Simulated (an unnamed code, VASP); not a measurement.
# Mg2TaIr2 in VASP and in the unnamed code

```xyz
5
Lattice="-1.7638 1.7638 6.8380 1.7638 -1.7638 6.8380 1.7638 1.7638 -6.8380" Properties=species:S:1:pos:R:3 pbc="T T T"
Mg    1.7638    0.0000    3.4190
Mg    0.0000    1.7638    3.4190
Ta    0.0000    0.0000    0.0000
Ir    0.0000    0.0000    8.1712
Ir    0.0000    0.0000    5.5048
```

Alike in both runs: functional PBE; k mesh 16 × 16 × 16; occupations gaussian, width 0.1 eV; no spin polarisation.

The unnamed code relaxed the structure, and its values are those at the end. VASP's run is a single point on that final structure, the one shown.

```csv
,VASP,unnamed code
version,VASP 6.6.1,unnamed code
potentials or method,"VASP PAW PBE potentials, release 64 (Mg, Ta_pv, Ir)","scalar-relativistic, plane waves, PAW"
plane-wave cutoff (eV),520,420
valence electrons in the cell,33,67
```

The unnamed code gave:

- gap on the k mesh at the Fermi level (eV): none
- pressure (GPa): 0.0
- rms of the force components (eV/Å): 0.000

**Question.** Which values does VASP return?

**Answer.** gap on the k mesh at the Fermi level (eV): none; pressure (GPa): 0.1; rms of the force components (eV/Å): 0.009.

A gap of «none» marks a metal or a gap that the smearing closes. VASP's potentials hold 33 valence electrons a cell and the unnamed code's 67, so a difference there can come from the potentials and not from the codes.

Spin-orbit coupling is off throughout.

How long it took:

- unnamed code: 5.0 min of wall time on 1 thread of an Arm Neoverse V1, started by `dft run input.yaml --threads 1 --pin off --max-ram 2560MiB --backend cpu --events-out ev --progress --plain --runs-dir out`.

Each time is that of a single run on a host shared with other jobs, which can slow it. The unnamed code's time covers its whole relaxation, of 4 steps. The unnamed code was a development build.
